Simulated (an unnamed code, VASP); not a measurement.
## Two plane-wave programs on MgAl2C2

```
Mg Al C
1.0
     3.34703    0.00000    0.00000
    -1.67351    2.89861    0.00000
     0.00000    0.00000    5.70512
Mg Al C
1 2 2
Direct
  0.00000 0.00000 0.00000
  0.33333 0.66667 0.34950
  0.66667 0.33333 0.65050
  0.33333 0.66667 0.73108
  0.66667 0.33333 0.26892
```

Alike in both runs: functional LDA; k mesh 12 × 12 × 6; no spin polarisation.

The unnamed code relaxed the structure, and its values are those at the end. VASP's run is a single point on that final structure, the one shown.

```csv
,VASP,unnamed code
version,VASP 6.6.1,unnamed code
potentials or method,"VASP PAW LDA potentials, release 64 (Mg_sv, Al, C)","scalar-relativistic, plane waves, PAW"
plane-wave cutoff (eV),840,420
occupations,"gaussian, width 0.01 eV",fixed
valence electrons in the cell,24,24
```

```csv
,VASP,unnamed code,unnamed code less VASP
gap on the k mesh at the Fermi level (eV),1.77,1.78,+0.007
least direct gap on the mesh (eV),2.98,2.99,+0.005
pressure (GPa),0.3,0.0,-0.28
rms of the force components (eV/Å),0.005,0.000,-0.0043
```

LDA's correlation is that of Perdew and Zunger in VASP and of Perdew and Wang (1992) in the unnamed code.

Cost of the runs:

- unnamed code: 24 s of wall time on 1 thread of an Arm Neoverse V2, started by `dft run input.yaml --threads 1 --pin off --max-ram 3072MiB --backend cpu --events-out ev --progress --plain --runs-dir out`.

Each time is that of a single run on a shared host, so it is rough. The unnamed code's time covers its whole relaxation, of 6 steps. The unnamed code was a development build.
